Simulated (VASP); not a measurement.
# CoSi2 (Fm-3m) in VASP: a series of runs

Aim: see how the results for CoSi2 move with the level of theory and the settings. Levels: LDA+U, PBE+U. Tasks: single point.

Program: VASP 6.6.1. These are calculated values, not measurements. Logs are shortened: lines on timing, memory, paths and dates and some standing lists are left out, and cuts for length are marked.

## 1. The cell of the first run

Symmetry: Fm-3m, No. 225, cubic system. Conventional cell: a = 5.365 Å, b = 5.365 Å, c = 5.365 Å, α = 90.00°, β = 90.00°, γ = 90.00°. Within 3.1 Å of Co (site symmetry m-3m) lie 8 Si at 2.32 Å. Si (site symmetry -43m) has 4 Co at 2.32 Å and 6 Si at 2.68 Å within 3.1 Å.

## 2. Single point, LDA+U

INCAR

```
SYSTEM = CoSi2
  ALGO = Normal
  EDIFF = 1E-6
  ENCUT = 690
  GGA_COMPAT = .FALSE.
  ISIF = 2
  ISMEAR = -1
  LASPH = .TRUE.
  LCHARG = .FALSE.
  LDAU = .TRUE.
  LDAUJ = 0 0
  LDAUL = 2 -1
  LDAUPRINT = 1
  LDAUTYPE = 2
  LDAUU = 3.7 0
  LMAXMIX = 4
  LREAL = .FALSE.
  LWAVE = .FALSE.
  NBANDS = 20
  NELM = 200
  PREC = Accurate
  SIGMA = 0.025851999786435532
```

KPOINTS

```
k-points
0
G
  2 2 2
  0 0 0
```

POSCAR

```
CoSi2
1.0
    0.0000000000      2.6825000000      2.6825000000
    2.6825000000      0.0000000000      2.6825000000
    2.6825000000      2.6825000000      0.0000000000
Co Si
1 2
Direct
    0.0000000000      0.0000000000      0.0000000000
    0.2500000000      0.2500000000      0.2500000000
    0.7500000000      0.7500000000      0.7500000000
```

Potentials or basis: VASP PAW LDA potentials, release 64 (Co_sv, Si).

Command:

```console
$ cat potpaw_LDA.64/Co_sv/POTCAR potpaw_LDA.64/Si/POTCAR > POTCAR
$ mpirun -np 1 vasp_std > vasp.out
```

OUTCAR:

```text
SYSTEM = CoSi2
   EDIFF = 1E-6
   ENCUT = 690
   ISIF = 2
   ISMEAR = -1
   LASPH = .TRUE.
   LREAL = .FALSE.
   NELM = 200
   PREC = Accurate

 ion  position               nearest neighbor table
   1  0.000  0.000  0.000-   3 2.32   3 2.32   3 2.32   2 2.32   3 2.32   2 2.32   2 2.32   2 2.32

   2  0.250  0.250  0.250-   1 2.32   1 2.32   1 2.32   1 2.32   3 2.68   3 2.68   3 2.68   3 2.68
                             3 2.68   3 2.68
   3  0.750  0.750  0.750-   1 2.32   1 2.32   1 2.32   1 2.32   2 2.68   2 2.68   2 2.68   2 2.68
                             2 2.68   2 2.68

  LATTYP: Found a face centered cubic cell.
 ALAT       =     5.3650000000

  Lattice vectors:

 A1 = (   0.0000000000,   2.6825000000,   2.6825000000)
 A2 = (   2.6825000000,   0.0000000000,   2.6825000000)
 A3 = (   2.6825000000,   2.6825000000,   0.0000000000)

Analysis of symmetry for initial positions (statically):
=====================================================================
 Subroutine PRICEL returns:
 Original cell was already a primitive cell.

 Routine SETGRP: Setting up the symmetry group for a
 face centered cubic supercell.

 Subroutine GETGRP returns: Found 48 space group operations
 (whereof 48 operations were pure point group operations)
 out of a pool of 48 trial point group operations.

The static configuration has the point symmetry O_h .

Analysis of symmetry for dynamics (positions and initial velocities):
=====================================================================
 Subroutine PRICEL returns:
 Original cell was already a primitive cell.

 Routine SETGRP: Setting up the symmetry group for a
 face centered cubic supercell.

 Subroutine GETGRP returns: Found 48 space group operations
 (whereof 48 operations were pure point group operations)
 out of a pool of 48 trial point group operations.

The dynamic configuration has the point symmetry O_h .

 Subroutine INISYM returns: Found 48 space group operations
 (whereof 48 operations are pure point group operations),
 and found     1 'primitive' translations

----------------------------------------------------------------------------------------

                                     Primitive cell

  volume of cell :      38.6055

  direct lattice vectors                    reciprocal lattice vectors
     0.000000000  2.682500000  2.682500000    -0.186393290  0.186393290  0.186393290
     2.682500000  0.000000000  2.682500000     0.186393290 -0.186393290  0.186393290
     2.682500000  2.682500000  0.000000000     0.186393290  0.186393290 -0.186393290

  length of vectors
     3.793627881  3.793627881  3.793627881     0.322842648  0.322842648  0.322842648

  position of ions in fractional coordinates (direct lattice)
     0.000000000  0.000000000  0.000000000
     0.250000000  0.250000000  0.250000000
     0.750000000  0.750000000  0.750000000

  ion indices of the primitive-cell ions
   primitive index   ion index
                 1           1
                 2           2
                 3           3

----------------------------------------------------------------------------------------

 KPOINTS: k-points

Automatic generation of k-mesh.
 Grid dimensions read from file:
 generate k-points for:    2    2    2

 Generating k-lattice:

  Cartesian coordinates                     Fractional coordinates (reciprocal lattice)
    -0.093196645  0.093196645  0.093196645     0.500000000  0.000000000  0.000000000
     0.093196645 -0.093196645  0.093196645     0.000000000  0.500000000  0.000000000
     0.093196645  0.093196645 -0.093196645     0.000000000  0.000000000  0.500000000

  Length of vectors
     0.161421324  0.161421324  0.161421324

  Shift w.r.t. Gamma in fractional coordinates (k-lattice)
     0.000000000  0.000000000  0.000000000

 Subroutine IBZKPT returns following result:
 ===========================================

 Found      3 irreducible k-points:

 Following reciprocal coordinates:
            Coordinates               Weight
  0.000000  0.000000  0.000000      1.000000
  0.500000  0.000000  0.000000      4.000000
  0.500000  0.500000  0.000000      3.000000
   k-points           NKPTS =      3   k-points in BZ     NKDIM =      3   number of bands    NBANDS=     20
   number of dos      NEDOS =    301   number of ions     NIONS =      3
   total plane-waves  NPLWV =  46656
   dimension x,y,z NGX =    36 NGY =   36 NGZ =   36
   dimension x,y,z NGXF=    72 NGYF=   72 NGZF=   72
   ions per type =               1   2
   NGX,Y,Z   is equivalent  to a cutoff of  15.78, 15.78, 15.78 a.u.
   NGXF,Y,Z  is equivalent  to a cutoff of  31.55, 31.55, 31.55 a.u.
 SYSTEM =  CoSi2
   PREC   = accura    normal or accurate (medium, high low for compatibility)
   ISTART =      0    job   : 0-new  1-cont  2-samecut
   ICHARG =      2    charge: 1-file 2-atom 10-const
   ISPIN  =      1    spin polarized calculation?
   LNONCOLLINEAR =      F non collinear calculations
   LSORBIT =      F    spin-orbit coupling
   LASPH  =      T    aspherical Exc in radial PAW
   ENCUT  =  690.0 eV  50.71 Ry    7.12 a.u.   8.13  8.13  8.13*2*pi/ulx,y,z
   NELM   =    200;   NELMIN=  2; NELMDL= -5     # of ELM steps
   EDIFF  = 0.1E-05   stopping-criterion for ELM
   LREAL  =      F    real-space projection
   EDIFFG = 0.1E-04   stopping-criterion for IOM
   NSW    =      0    number of steps for IOM
   IBRION =     -1    ionic relax: 0-MD 1-quasi-New 2-CG
   NFREE  =      0    steps in history (QN), initial steepest desc. (CG)
   ISIF   =      2    stress and relaxation
   ISYM   =      2    0-nonsym 1-usesym 2-fastsym
   POTIM  = 0.5000    time-step for ionic-motion
   TEBEG  =    0.0;   TEEND  =   0.0 temperature during run
   PSTRESS=    0.0 pullay stress
   NELECT =      25.0000    total number of electrons
   NUPDOWN=      -1.0000    fix difference up-down
   EMIN   =  10.00;   EMAX   =-10.00  energy-range for DOS
   EFERMI =   0.00;   METHOD = LEGACY
   ISMEAR =    -1;   SIGMA  =   0.03  broadening in eV -4-tet -1-fermi 0-gaus
   EFERMI_NEDOS =   21; number of points for ismear=-14 and -15
   IALGO  =     38    algorithm
   IMIX   =      4    mixing-type and parameters
     AMIX     =   0.40;   BMIX     =  1.00
     AMIX_MAG =   1.60;   BMIX_MAG =  1.00
  volume/ion in A,a.u.               =      12.87        86.84
  Fermi-wavevector in a.u.,A,eV,Ry     =   1.416354  2.676521 27.294080  2.006058
  Thomas-Fermi vector in A             =   2.537697
   LORBIT       =      0    0 simple, 1 ext, 2 COOP (PROOUT), +10 PAW based schemes
 LDA+U is selected, type is set to LDAUTYPE =  2
   angular momentum for each species LDAUL =     2   -1
   U (eV)           for each species LDAUU =   3.7  0.0
   J (eV)           for each species LDAUJ =   0.0  0.0
   GGA     = CA    functional components
   LHFCALC =     F    Hartree Fock is set to
   AEXX    =    0.0000 exact exchange contribution
   IVDW    =     0    specifies the selected vdW correction
   LEPSILON=     F    determine dielectric tensor
   LRPA    =     F    only Hartree local field effects (RPA)
 non-spin polarized calculation
  energy-cutoff  :      690.00
  volume of cell :       38.61
 maximum number of plane-waves:      1639
 NGX is ok and might be reduce to    36
   NGX = 17   NGY = 17   NGZ = 17

atom =   1  type =  1  l = 2

 onsite density matrix

spin component  1

  0.6499  0.0000 -0.0000  0.0000 -0.0000
  0.0000  0.6499  0.0000  0.0000  0.0000
 -0.0000  0.0000  0.7673 -0.0000  0.0000
  0.0000  0.0000 -0.0000  0.6499  0.0000
 -0.0000  0.0000  0.0000  0.0000  0.7673

spin component  2

  0.6499  0.0000 -0.0000  0.0000 -0.0000
  0.0000  0.6499  0.0000  0.0000  0.0000
 -0.0000  0.0000  0.7673 -0.0000  0.0000
  0.0000  0.0000 -0.0000  0.6499  0.0000
 -0.0000  0.0000  0.0000  0.0000  0.7673

 occupancies and eigenvectors

  o =  0.6499  v =  1.0000  0.0000  0.0000  0.0000  0.0000  0.0000  0.0000  0.0000  0.0000  0.0000      0.0000  0.0000  0.0000  0.0000  0.0000  0.0000  0.0000  0.0000  0.0000  0.0000
  o =  0.6499  v =  0.0000 -0.9963  0.0000  0.0862 -0.0000  0.0000  0.0000  0.0000  0.0000  0.0000      0.0000  0.0000  0.0000  0.0000  0.0000  0.0000  0.0000  0.0000  0.0000  0.0000
  o =  0.6499  v =  0.0000  0.0000  0.0000  0.0000  0.0000  1.0000  0.0000  0.0000  0.0000  0.0000      0.0000  0.0000  0.0000  0.0000  0.0000  0.0000  0.0000  0.0000  0.0000  0.0000
  o =  0.6499  v =  0.0000  0.0000  0.0000  0.0000  0.0000  0.0000 -0.9963  0.0000  0.0862 -0.0000      0.0000  0.0000  0.0000  0.0000  0.0000  0.0000  0.0000  0.0000  0.0000  0.0000
  o =  0.6499  v =  0.0000  0.0862 -0.0000  0.9963  0.0000  0.0000  0.0000  0.0000  0.0000  0.0000      0.0000  0.0000  0.0000  0.0000  0.0000  0.0000  0.0000  0.0000  0.0000  0.0000
  o =  0.6499  v =  0.0000  0.0000  0.0000  0.0000  0.0000  0.0000  0.0862 -0.0000  0.9963  0.0000      0.0000  0.0000  0.0000  0.0000  0.0000  0.0000  0.0000  0.0000  0.0000  0.0000
  o =  0.7673  v =  0.0000  0.0000  0.0000  0.0000  0.0000  0.0000  0.0000  0.9995  0.0000 -0.0312      0.0000  0.0000  0.0000  0.0000  0.0000  0.0000  0.0000  0.0000  0.0000  0.0000
  o =  0.7673  v =  0.0000  0.0000  0.9995  0.0000 -0.0312  0.0000  0.0000  0.0000  0.0000  0.0000      0.0000  0.0000  0.0000  0.0000  0.0000  0.0000  0.0000  0.0000  0.0000  0.0000
  o =  0.7673  v =  0.0000  0.0000  0.0312 -0.0000  0.9995  0.0000  0.0000  0.0000  0.0000  0.0000      0.0000  0.0000  0.0000  0.0000  0.0000  0.0000  0.0000  0.0000  0.0000  0.0000
  o =  0.7673  v =  0.0000  0.0000  0.0000  0.0000  0.0000  0.0000  0.0000  0.0312 -0.0000  0.9995      0.0000  0.0000  0.0000  0.0000  0.0000  0.0000  0.0000  0.0000  0.0000  0.0000

 number of electron      24.9999985 magnetization

 Free energy of the ion-electron system (eV)
  ---------------------------------------------------
  ext. energy  EPLUGINS =         0.00000000
  ---------------------------------------------------
  free energy    TOTEN  =       -17.34549455 eV

  energy without entropy =      -17.32601402  energy(sigma->0) =      -17.33575428

 E-fermi :  10.0122     XC(G=0): -12.0230

 val. band max:        9.9618680643   @ k =   0.5000   0.0000   0.0000
 cond. band min:      11.0203026357   @ k =   0.0000   0.0000   0.0000
 fundamental gap:      1.0584345714
 Fermi energy:        10.0121737267

 k-point     1 :       0.0000    0.0000    0.0000
  band No.  band energies     occupation
      1     -83.2656      2.00000
      2     -47.1465      2.00000
      3     -47.1465      2.00000
      4     -47.1465      2.00000
      5      -2.6416      2.00000
      6       6.0919      2.00000
[... 12 lines left out ...]
     19      15.9717      0.00000
     20      15.9717      0.00000

 k-point     2 :       0.5000    0.0000    0.0000
  band No.  band energies     occupation
      1     -83.2655      2.00000
      2     -47.1489      2.00000
      3     -47.1466      2.00000
      4     -47.1466      2.00000
      5       0.6398      2.00000
      6       1.1987      2.00000
[... 12 lines left out ...]
     19      20.7248      0.00000
     20      21.3164      0.00000

 k-point     3 :       0.5000    0.5000    0.0000
  band No.  band energies     occupation
      1     -83.2655      2.00000
      2     -47.1490      2.00000
      3     -47.1474      2.00000
      4     -47.1474      2.00000
      5       1.4031      2.00000
      6       3.1986      2.00000
[... 12 lines left out ...]
     19      21.0832      0.00000
     20      22.5668      0.00000

------------------------ aborting loop because EDIFF is reached ----------------------------------------

  FORCE on cell =-STRESS in cart. coord.  units (eV):
  Direction    XX          YY          ZZ          XY          YZ          ZX
  --------------------------------------------------------------------------------------
  -------------------------------------------------------------------------------------
  Total       -3.3239341     -3.3239341     -3.3239341     -0.0000000     -0.0000000     -0.0000000
  in kB     -137.9474895   -137.9474895   -137.9474895     -0.0000000     -0.0000000     -0.0000000
  external PRESSURE =    -137.9474895 kB  Pullay stress =       0.0000000 kB

 VOLUME and BASIS-vectors are now :
 -----------------------------------------------------------------------------
  energy-cutoff  :      690.00
  volume of cell :       38.61
      direct lattice vectors                 reciprocal lattice vectors
     0.000000000  2.682500000  2.682500000    -0.186393290  0.186393290  0.186393290
     2.682500000  0.000000000  2.682500000     0.186393290 -0.186393290  0.186393290
     2.682500000  2.682500000  0.000000000     0.186393290  0.186393290 -0.186393290

 POSITION                                       TOTAL-FORCE (eV/Angst)
 -----------------------------------------------------------------------------------
      0.00000      0.00000      0.00000         0.000000      0.000000      0.000000
      1.34125      1.34125      1.34125        -0.000000     -0.000000     -0.000000
      4.02375      4.02375      4.02375         0.000000      0.000000      0.000000
 -----------------------------------------------------------------------------------
    total drift:                               -0.000000      0.000000      0.000000

  FREE ENERGIE OF THE ION-ELECTRON SYSTEM (eV)
  ---------------------------------------------------
  free  energy   TOTEN  =       -17.3454945453 eV

  energy  without entropy=      -17.3260140211  energy(sigma->0) =      -17.33575428
```

Run time: 7.4 s. Hardware: 1 thread of AMD EPYC 7R13 (Zen 3), shared host; peak memory 0.14 GiB.

Results:

| Quantity | Value |
| --- | --- |
| Free energy | -17.3455 eV |
| Pressure | -13.8 GPa |
| Band gap on the k mesh | zero (an odd number of electrons rules out a gap without spin polarisation) |

Eigenvalues of the final occupation matrices:
```csv
site,spin,trace,eigenvalues
site 1 d,1,3.48,0.65 0.65 0.65 0.77 0.77
site 1 d,2,3.48,0.65 0.65 0.65 0.77 0.77
```

Caveat: the k points lie up to 1.01 Å⁻¹ apart, too coarse for converged energies and pressures of a metal; the run has no spin polarisation; U without spin polarisation on a metal has little footing; the U is typed as a test and isn't derived for this compound. Spin polarisation is off, so any magnetic state and its effect on volume and gap are missing.

## 3. Single point, PBE+U

INCAR

```
SYSTEM = CoSi2
ALGO = Normal
EDIFF = 1E-6
ENCUT = 690
GGA = PE
GGA_COMPAT = .False.
ISIF = 2
ISMEAR = 1
LASPH = .True.
LCHARG = .False.
LDAU = .True.
LDAUJ = 0 0
LDAUL = 2 -1
LDAUPRINT = 1
LDAUTYPE = 2
LDAUU = 6.4 0
LMAXMIX = 4
LREAL = .False.
LWAVE = .False.
NBANDS = 20
NELM = 200
PREC = Accurate
SIGMA = 0.29
```

KPOINTS

```
k-points
0
Gamma
  6 6 6
  0 0 0
```

POSCAR is that of step 2.

Potentials or basis: VASP PAW PBE potentials, release 64 (Co_sv, Si).

Command:

```console
$ cat potpaw_PBE.64/Co_sv/POTCAR potpaw_PBE.64/Si/POTCAR > POTCAR
$ mpirun -np 1 vasp_std > vasp.out
```

Run time: 35 s. Hardware: 1 thread of AMD EPYC 7R13 (Zen 3), shared host; peak memory 0.17 GiB.

Results (log left out):

* Free energy: -12.7484 eV
* Pressure: -2.4 GPa
* Band gap on the k mesh: zero (an odd number of electrons rules out a gap without spin polarisation)

Levels at points of the mesh, in eV from the Fermi level:
```csv
k point,band 11,band 12,band 13,band 14,band 15,band 16
"(0.00, 0.00, 0.00)",0.73,3.47,3.47,3.47,3.62,3.62
"(0.50, 0.00, 0.00)",-2.02,-0.37,-0.37,2.69,3.29,3.29
"(0.50, 0.50, 0.00)",-2.05,-1.89,-1.89,1.64,2.75,8.58
```

Eigenvalues of the final occupation matrices:
| site | spin | trace | eigenvalues |
| --- | --- | --- | --- |
| site 1 d | 1 | 3.55 | 0.65 0.65 0.65 0.79 0.79 |
| site 1 d | 2 | 3.55 | 0.65 0.65 0.65 0.79 0.79 |

Caveat: so wide a smearing shifts energies and pressures; the run has no spin polarisation; U without spin polarisation on a metal has little footing; the U is typed as a test and isn't derived for this compound. Spin polarisation is off, so any magnetic state and its effect on volume and gap are missing.

The gap in the log of VASP goes by the Fermi energy; the results here count the filled bands.